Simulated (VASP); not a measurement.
Here is a VASP 6.6.1 calculation.

INCAR

```
ALGO = Normal ; EDIFF = 1E-6
ENCUT = 520 ; GGA = PE
GGA_COMPAT = F ; ISIF = 2
ISMEAR = -1 ; LASPH = T
LCHARG = T ; LELF = T
LMAXMIX = 6 ; LREAL = F
LVHAR = T ; LWAVE = F
NBANDS = 148 ; NELECT = 254.0
NELM = 200 ; PREC = Accurate
SIGMA = 0.01
```

File KPOINTS:

```
k-points
0
Gamma
  1 1 1
```

Contents of POSCAR:

```
LaGa11O17
1.0
    0.0000000000      9.2496621800      0.0000000000
   -1.3977182400      0.0000000000      5.7085775500
    6.2279771500     -1.5416103600      0.0067278600
Ga O La
11 17 1
Direct
    0.0939669007      0.6903642190      0.6278843944
    0.2099216466      0.3342448208      0.2905113553
    0.2893505677      0.1982616041      0.7812674554
    0.0405408348      0.7961276657      0.1235876660
    0.5459464441      0.3023426799      0.3166482200
    0.6444753472      0.1859186023      0.8535018183
    0.4424685016      0.8182187126      0.4805430635
    0.7470254904      0.6329603126      0.7022990080
    0.9040438654      0.3086303702      0.2756593765
    0.9703727859      0.2221767823      0.7728473347
    0.7827413167      0.8561307593      0.3066603380
    0.1603423144      0.7547473159     -0.0645946349
    0.1594702077      0.2527827682      0.9616674791
    0.2486619125      0.4211153518      0.6179315556
    0.0552611371      0.5730249324      0.3110551554
    0.0646394498      0.1030763159      0.2910074336
    0.2925504912      0.8897275224      0.6442524258
    0.4864730344      0.2963684106      0.9757849759
    0.6201506862      0.3611557709      0.6336746127
    0.3782186597      0.5179839416      0.2992778487
    0.4347791980      0.0122574377      0.2847066393
    0.5880226100      0.8624404922      0.7570859194
    0.8337487788      0.7340172909      0.0262151501
    0.8460155405      0.2463501557      0.9594479816
    0.9210708309      0.4573797657      0.6088322018
    0.6612160305      0.6551104609      0.3837966619
    0.7199150157      0.1414978431      0.2437014587
    0.9379233486      0.9249498018      0.5754172057
    0.4150437530      0.7059148346      0.9647084271
```

Potentials or basis: VASP PAW PBE potentials, release 64 (Ga_d, O, La).

Command:

```console
$ cat potpaw_PBE.64/Ga_d/POTCAR potpaw_PBE.64/O/POTCAR potpaw_PBE.64/La/POTCAR > POTCAR
$ mpirun -np 1 vasp_gam > vasp.out
```

Question: Estimate the largest force.

Answer: 0.057 eV/Å.

Forces on the atoms (eV/Å):
```
Ga   0.014  0.016  0.013
Ga  -0.002  0.042 -0.029
Ga  -0.003  0.004  0.006
Ga   0.000  0.025 -0.001
Ga  -0.010  0.001  0.009
Ga   0.009  0.007  0.006
Ga  -0.017  0.013 -0.003
Ga   0.020  0.004  0.018
Ga  -0.006 -0.021  0.019
Ga   0.018 -0.010 -0.003
Ga  -0.012 -0.005 -0.006
O    0.030  0.048 -0.008
O    0.014 -0.002  0.005
O    0.002  0.007  0.006
O   -0.018 -0.013  0.023
O    0.025  0.006 -0.026
O    0.008 -0.011 -0.018
O    0.005 -0.013  0.032
O    0.009 -0.024 -0.018
O   -0.022  0.005  0.019
O   -0.036 -0.015 -0.023
O    0.037 -0.016 -0.009
O   -0.016 -0.014 -0.010
O   -0.012  0.006 -0.001
O   -0.013  0.008  0.005
O   -0.016 -0.026 -0.014
O   -0.014 -0.012  0.005
O   -0.003  0.007  0.002
La   0.010 -0.015  0.000
```

Caveat: the k points lie up to 1.10 Å⁻¹ apart, too coarse for converged energies, forces and pressures; the cell carries a net charge on a neutralising background, which shifts energy and pressure.

The PBE single point behind this (29 atoms in its input) needed 2.6 min of wall time on one MPI rank of Intel Xeon 8481C. The host was shared with other jobs, which can slow a run.
